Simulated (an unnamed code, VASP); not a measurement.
## Two plane-wave programs on TaN

```
Ta N
1.0
     5.17892    0.00000    0.00000
    -2.58946    4.48508    0.00000
     0.00000    0.00000    2.89600
Ta N
3 3
Direct
  0.33333 0.66667 0.50000
  0.66667 0.33333 0.50000
  0.00000 0.00000 0.00000
  0.39337 0.00000 0.00000
  0.60663 0.60663 0.00000
  0.00000 0.39337 0.00000
```

Alike in both runs: functional PBEsol; k mesh 12 × 12 × 12; occupations gaussian, width 0.1 eV; no spin polarisation.

The unnamed code relaxed the structure, and its values are those at the end. VASP's run is a single point on that final structure, the one shown.

|  | VASP | unnamed code |
| --- | --- | --- |
| version | VASP 6.6.1 | unnamed code |
| potentials or method | VASP PAW PBE potentials, release 64 (Ta_pv, N) | scalar-relativistic, plane waves, PAW |
| plane-wave cutoff (eV) | 520 | 420 |
| valence electrons in the cell | 48 | 54 |

```tsv
	VASP	unnamed code	unnamed code less VASP
gap on the k mesh at the Fermi level (eV)	none	none	-
pressure (GPa)	0.9	0.0	-0.88
rms of the force components (eV/Å)	0.004	0.000	-0.0037
```

VASP's potentials were made for PBE, not for PBEsol. A gap of «none» marks a metal or a gap that the smearing closes. With one functional, cell and mesh, what is left measures potentials, basis and numerics. VASP's potentials hold 48 valence electrons a cell and the unnamed code's 54, so a difference there can come from the potentials and not from the codes.

Spin-orbit coupling is off throughout.

Time and hardware:

- unnamed code: 231 s of wall time on 1 thread of an Arm Neoverse V2, started by `dft run input.yaml --threads 1 --pin off --max-ram 2560MiB --backend cpu --events-out ev --progress --plain --runs-dir out`.

Each run was timed once on a host shared with other jobs, which can slow it. The unnamed code's time covers its whole relaxation, of 8 steps. The unnamed code was a development build. These times show the scale of the cost.
